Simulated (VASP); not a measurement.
V: single point with PBEsol

V:

```xyz
4
Lattice="1.4166 -4.4321 0.0000 1.4166 4.4321 0.0000 0.0000 0.0000 4.2523" Properties=species:S:1:pos:R:3 pbc="T T T"
V     1.4166    3.2295    4.2523
V     1.4166   -1.2025    2.1262
V     1.4166   -3.2295    0.0000
V     1.4166    1.2025    2.1262
```

```yaml
Program: VASP 6.6.1
Task: single point
Functional: PBEsol
Potentials_or_basis: VASP PAW PBE potentials, release 64 (V_sv)
Cutoff: 520 eV
k_mesh: 6 × 6 × 4
Occupations: gaussian, width 0.1 eV
Spin: no spin polarisation
```

- Pressure: 0.3 GPa
- Largest force: 0.007 eV/Å
- Band gap on the k mesh: zero (bands 26 and 27 overlap by 0.63 eV)

Forces on the atoms (eV/Å):
```
V    0.000  0.007  0.000
V    0.000  0.007  0.000
V    0.000 -0.007  0.000
V    0.000 -0.007  0.000
```

Stress tensor (GPa, compression positive):
```
0.26 0.00 0.00
0.00 0.35 0.00
0.00 0.00 0.35
```

Levels at points of the mesh, in eV from the Fermi level:
```csv
k point,band 23,band 24,band 25,band 26,band 27,band 28,band 29,band 30
"(0.00, 0.00, 0.00)",-0.73,-0.21,0.03,0.17,0.82,1.28,1.33,1.35
"(0.50, 0.00, 0.00)",-1.20,-1.20,-1.10,-1.10,0.60,0.60,0.73,0.73
"(0.50, 0.50, 0.00)",-1.91,-1.07,-1.02,0.20,0.36,0.40,0.54,1.61
"(0.00, 0.00, 0.50)",-0.51,-0.51,-0.11,-0.11,0.48,0.48,1.10,1.10
"(0.50, 0.00, 0.50)",-1.65,-1.65,0.14,0.14,0.96,0.96,1.47,1.47
"(0.50, 0.50, 0.50)",-0.45,-0.45,-0.38,-0.38,0.30,0.30,0.84,0.84
```

Wall time 56 s on 1 thread of Intel(R) Xeon(R) Platinum 8559C (Emerald Rapids) (shared host), peak memory 0.21 GiB.

Caveat: the k points lie up to 0.39 Å⁻¹ apart, too coarse for converged energies and pressures of a metal; the PAW data sets were made with another functional, which shifts forces and pressure a little.
